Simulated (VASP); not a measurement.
Set up this calculation in VASP 6.6.1, as the native input.

```yaml
Task: single point
Functional: PBE
Potentials_or_basis: VASP PAW PBE potentials, release 64 (Cs_sv, H)
Cutoff: 520 eV
k_mesh: 4 × 4 × 4
Occupations: gaussian, width 0.1 eV
Spin: no spin polarisation
Dipole_correction: no
Further_INCAR_settings: ALGO = Normal; EDIFF = 1e-06; NBANDS = 18
```

The structure of CsH lies in POSCAR:

```
CsH
1.0
    2.3885708600     -5.9821153300      0.0000000000
    2.3885708600      5.9821153300      0.0000000000
    0.0000000000      0.0000000000      4.5327727400
Cs H
2 2
Direct
    0.1375622200      0.8624377800      0.2500000000
    0.8624377800      0.1375622200      0.7500000000
    0.4191987700      0.5808012300      0.2500000000
    0.5808012300      0.4191987700      0.7500000000
```

The input as run:

INCAR

```
ALGO = Normal ; EDIFF = 1E-6
ENCUT = 520 ; GGA = PE
ISIF = 2 ; ISMEAR = 0
LASPH = True ; LCHARG = True
LELF = True ; LREAL = False
LVHAR = True ; LWAVE = False
NBANDS = 18 ; NELM = 60
PREC = Accurate ; SIGMA = 0.1
```

KPOINTS

```
k-points
0
Gamma
  4 4 4
```

Potentials or basis: VASP PAW PBE potentials, release 64 (Cs_sv, H).

Command:

```bash
$ cat potpaw_PBE.64/Cs_sv/POTCAR potpaw_PBE.64/H/POTCAR > POTCAR
$ mpirun -np 1 vasp_std > vasp.out
```

Results of the run:

The pressure is -0.8 GPa and the largest force is 0.570 eV/Å. The band gap on the k mesh is 1.49 eV, direct.

Caveat: spin-orbit coupling is left out, which moves the levels of the heavy elements.

Run time: 44 s on 1 thread of Intel Xeon 8259CL, on a shared host, peak memory 0.28 GiB.
